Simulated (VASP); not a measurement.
The system is Si4IrPd.

```xyz
6
Lattice="3.6733 -3.7095 0.0000 3.6733 3.7095 0.0000 0.0000 0.0000 3.4870" Properties=species:S:1:pos:R:3 pbc="T T T"
Si    3.6733    2.2709    1.7435
Si    3.6733   -2.2709    1.7435
Si    2.2273    0.0000    0.0000
Si    5.1193    0.0000    0.0000
Pd    0.0000    0.0000    0.0000
Ir    3.6733    0.0000    1.7435
```

The cell was generated, and may not be a known phase.

```yaml
Program: VASP 6.6.1
Task: relaxation of cell and atoms
Functional: PBE
Potentials_or_basis: VASP PAW PBE potentials, release 64 (Si, Pd, Ir)
Cutoff: 500 eV
k_mesh: 3 × 3 × 5
Occupations: gaussian, width 0.2 eV
Spin: no spin polarisation
```

At the start: pressure 31.1 GPa; volume 15.84 Å³/atom.

Q: How do energy, volume and symmetry change on relaxing?

A: Over 7 steps the energy falls by 250.1 meV/atom and the volume is 18.74 Å³/atom (+18.3 %); space group Cmmm (No. 65, to 0.1 Å) before and after.

Step by step:
```
step  energy change (eV)  largest force (eV/Å)  pressure (GPa)  volume (Å³)
   1              0.0000                1.0715           31.07        95.03
   2              0.7580                1.1459          -17.15       143.74
   3             -1.4699                0.7248           -1.22       113.29
   4             -1.4745                0.6942           -0.23       112.39
   5             -1.4748                0.6815            0.19       112.02
   6             -1.5001                0.1389            0.20       112.40
   7             -1.5005                0.0627            0.21       112.45
```

Final structure:
```yaml
crystal:
  lattice:
    - [3.90056, -3.88287, 0.00000]
    - [3.90056, 3.88287, 0.00000]
    - [0.00000, 0.00000, 3.71250]
  atoms:
    - { symbol: Si, position: [0.19792, 0.80208, 0.50000] }
    - { symbol: Si, position: [0.80208, 0.19792, 0.50000] }
    - { symbol: Si, position: [0.30651, 0.30651, 0.00000] }
    - { symbol: Si, position: [0.69349, 0.69349, 0.00000] }
    - { symbol: Pd, position: [0.00000, 0.00000, 0.00000] }
    - { symbol: Ir, position: [0.50000, 0.50000, 0.50000] }
```

Caveat: the k points lie up to 0.38 Å⁻¹ apart in the final cell, too coarse for converged energies and pressures of a metal; the volume moved by over 15 % at a fixed basis, so the end points are rough; an odd number of electrons without spin polarisation forces a metal; a magnetic or distorted state may lie lower; the relaxation stopped at a loose force limit of 0.08 eV/Å, so its end isn't a converged minimum.

Cost: the PBE cell relaxation behind this (6 atoms in its input) took 3.1 min on one MPI rank of Intel Xeon 8481C. Launch command: `mpirun -np 1 vasp_std > vasp.out`. The host was shared with other jobs.
